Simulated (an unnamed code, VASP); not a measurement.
Given: the input of a run of the unnamed code on CsI.

File input.yaml:

```yaml
crystal:
  lattice:
    - [4.5360500832, 0.0, 0.0]
    - [0.0, 4.5360500832, 0.0]
    - [0.0, 0.0, 4.5360500832]
  atoms:
    - { symbol: Cs, position: [0.0, 0.0, 0.0] }
    - { symbol: I, position: [0.5, 0.5, 0.5] }
hamiltonian:
  xc: rpbe
  pseudopotentials: { kind: paw }
  dispersion: d3bj
kpoints:
  mp_grid: { grid: [6, 6, 6] }
scf:
  occupations: { method: fermi_dirac, width: 0.05 }
output:
  forces: true
  stress: true
  eigenvalues: true
```

Potentials or basis: unnamed-code PAW.

Command:

```sh
$ dft run input.yaml --threads 2 --pin off --max-ram 5120MiB --backend cpu --events-out ev --progress --plain --runs-dir out
```

Task: Set up the same calculation for VASP 6.6.1. Potentials there: VASP PAW PBE potentials, release 64 (Cs_sv, I).

Result: As run (the cutoff follows the program's own potentials):

INCAR

```
SYSTEM = CsI
  PREC = Accurate
  ENCUT = 500
  EDIFF = 1E-6
  ISMEAR = -1
  SIGMA = 0.05
  LREAL = .False.
  LASPH = .True.
  NELM = 120
  ALGO = Normal
  ISIF = 2
  LWAVE = .False.
  LCHARG = .False.
  GGA = RP
  IVDW = 12
  NBANDS = 15
  GGA_COMPAT = .False.
```

The input KPOINTS:

```
Automatic mesh
0
Gamma
  6 6 6
  0 0 0
```

The input POSCAR:

```
CsI
1.0
    4.5360500832      0.0000000000      0.0000000000
    0.0000000000      4.5360500832      0.0000000000
    0.0000000000      0.0000000000      4.5360500832
Cs I
1 1
Direct
    0.0000000000      0.0000000000      0.0000000000
    0.5000000000      0.5000000000      0.5000000000
```

Potentials or basis: VASP PAW PBE potentials, release 64 (Cs_sv, I).

Run with:

```console
$ cat potpaw_PBE.64/Cs_sv/POTCAR potpaw_PBE.64/I/POTCAR > POTCAR
$ mpirun -np 1 vasp_std > vasp.out
```

Both were run:

|  | VASP | unnamed code | unnamed code less VASP |
| --- | --- | --- | --- |
| gap on the k mesh at the Fermi level (eV) | 4.22 | 4.24 | +0.016 |
| least direct gap on the mesh (eV) | 4.31 | 4.32 | +0.012 |
| pressure (GPa) | -6.2 | -6.2 | -0.04 |

VASP's potentials were made for PBE, not for RPBE. VASP's potentials hold 16 valence electrons a cell and the unnamed code's 26, so a difference there can come from the potentials and not from the codes.

Spin-orbit coupling is off throughout.

Time and hardware:

- unnamed code: 1 s of wall time on 2 threads of an Arm Neoverse V2, started by `dft run input.yaml --threads 2 --pin off --max-ram 5120MiB --backend cpu --events-out ev --progress --plain --runs-dir out`.

Each run was timed once on a shared host, so it is rough. A run may also have computed things that aren't shown. The unnamed code was a development build. These times show the scale of the cost.
